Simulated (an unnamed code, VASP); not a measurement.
BP in VASP and in the unnamed code

```
B P
1.0
     0.00000    2.24530    2.24530
     2.24530    0.00000    2.24530
     2.24530    2.24530    0.00000
B P
1 1
Direct
  0.00000 0.00000 0.00000
  0.75000 0.75000 0.75000
```

Alike in both runs: functional LDA; k mesh 10 × 10 × 10; occupations gaussian, width 0.02 eV; no spin polarisation.

The unnamed code relaxed the structure, and its values are those at the end. VASP's run is a single point on that final structure, the one shown.

|  | VASP | unnamed code |
| --- | --- | --- |
| version | VASP 6.6.1 | unnamed code |
| potentials or method | VASP PAW LDA potentials, release 64 (B, P), cutoff 520 eV | scalar-relativistic, plane waves, PAW |
| valence electrons in the cell | 8 | 8 |

|  | VASP | unnamed code | unnamed code less VASP |
| --- | --- | --- | --- |
| gap on the k mesh at the Fermi level (eV) | 1.15 | 1.15 | -0.001 |
| least direct gap on the mesh (eV) | 3.43 | 3.43 | -0.003 |
| pressure (GPa) | -0.1 | 0.0 | +0.13 |

LDA's correlation is that of Perdew and Zunger in VASP and of Perdew and Wang (1992) in the unnamed code.

How long it took:

- unnamed code: 4.2 s of wall time on 2 threads of an AMD EPYC 7R43 (Zen 3), started by `dft run input.yaml --threads 2 --pin off --max-ram 5120MiB --backend cpu --events-out ev --progress --plain --runs-dir out`.

Each run was timed once on a host shared with other jobs, which can slow it. The unnamed code's time covers its whole relaxation, of 7 steps. The unnamed code was a development build. These times show the scale of the cost.
